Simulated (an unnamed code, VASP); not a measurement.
Two plane-wave programs on Zn

```
CELL_PARAMETERS angstrom
-1.35947 1.35947 1.91882
1.35947 -1.35947 1.91882
1.35947 1.35947 -1.91882
ATOMIC_POSITIONS crystal
Zn 0.00000 0.00000 0.00000
```

Alike in both runs: functional PBEsol; k mesh 8 × 8 × 8; occupations gaussian, width 0.1 eV; no spin polarisation.

The unnamed code relaxed the structure, and its values are those at the end. VASP's run is a single point on that final structure, the one shown.

|  | VASP | unnamed code |
| --- | --- | --- |
| version | VASP 6.6.1 | unnamed code |
| potentials or method | VASP PAW PBE potentials, release 64 (Zn) | scalar-relativistic, plane waves, PAW |
| plane-wave cutoff (eV) | 500 | 420 |
| valence electrons in the cell | 12 | 12 |

|  | VASP | unnamed code | unnamed code less VASP |
| --- | --- | --- | --- |
| gap on the k mesh at the Fermi level (eV) | none | none | - |
| pressure (GPa) | 0.5 | 0.0 | -0.46 |

VASP's potentials were made for PBE, not for PBEsol. A gap of «none» marks a metal or a gap that the smearing closes. The functional is the same, so the differences come from potentials, cutoffs and numerics.

The k mesh is coarse, so the values compare programs but aren't converged.
